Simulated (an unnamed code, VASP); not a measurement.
**Two plane-wave programs on BO**

File INCAR:

```
  PREC = Accurate
  ENCUT = 600
  EDIFF = 1E-7
  ISMEAR = 0
  SIGMA = 0.1
  LREAL = F
  LASPH = T
  NELM = 120
  ALGO = Normal
  ISIF = 3
  LWAVE = F
  LCHARG = F
  GGA = PE
  IBRION = 2
  NSW = 90
  EDIFFG = -0.04
  GGA_COMPAT = F
  NELMIN = 4
```

The input KPOINTS:

```
regular mesh
0
Gamma
  6 6 6
```

File POSCAR:

```
BO
1.0
    2.6256498100      0.0000000000      0.0000000000
    0.0000000000      2.6256498100      0.0000000000
    0.0000000000      0.0000000000      2.6256498100
B O
1 1
Direct
    0.0000000000      0.0000000000      0.0000000000
    0.5000000000      0.5000000000      0.5000000000
```

Input for the unnamed code:

```yaml
crystal:
  lattice:
    - [2.62564981, 0.0, 0.0]
    - [0.0, 2.62564981, 0.0]
    - [0.0, 0.0, 2.62564981]
  atoms:
    - { symbol: B, position: [0.0, 0.0, 0.0] }
    - { symbol: O, position: [0.5, 0.5, 0.5] }
basis:
  ecutwfc: 420
kpoints:
  mp_grid: { grid: [6, 6, 6] }
hamiltonian:
  xc: pbe
scf:
  occupations: { method: gaussian, width: 0.1 }
  lower_state_search: "off"
output:
  forces: true
  stress: true
  eigenvalues: true
relax:
  adjacent_minimum: "off"
  f_tol: 0.04
  max_steps: 70
  cell: { stress_tol: 0.4 }
```

Alike in both runs: task relaxation of cell and atoms; functional PBE; k mesh 6 × 6 × 6; occupations gaussian, width 0.1 eV; no spin polarisation.

|  | VASP | unnamed code |
| --- | --- | --- |
| version | VASP 6.6.1 | unnamed code |
| potentials or method | VASP PAW PBE potentials, release 64 (B, O) | scalar-relativistic, plane waves, PAW |
| plane-wave cutoff (eV) | 600 | 420 |
| valence electrons in the cell | 9 | 9 |

The unnamed code gave:

```
gap on the k mesh at the Fermi level, each at its own relaxed structure (eV)  : none
relaxed volume (Å³/atom)                                                      : 7.11
relaxed length of the cell vector where the two differ most in proportion (Å) : 2.423
```

Task: Estimate VASP's values.

Result: gap on the k mesh at the Fermi level, each at its own relaxed structure (eV): none; relaxed volume (Å³/atom): 7.13; relaxed length of the cell vector where the two differ most in proportion (Å): 2.425.

A gap of «none» marks a metal or a gap that the smearing closes.

The k mesh is coarse, so the values compare programs but aren't converged. Noted on VASP's run: the volume moved by over 15 %.

How long it took:

- unnamed code: 3.3 s of wall time on 1 thread of an Arm Neoverse V2, started by `dft run input.yaml --threads 1 --pin off --max-ram 2048MiB --backend cpu --events-out ev --progress --plain --runs-dir out`.

Each time is that of a single run on a shared host, so it is rough. The unnamed code's time covers its whole relaxation, of 9 steps. The unnamed code was a development build.
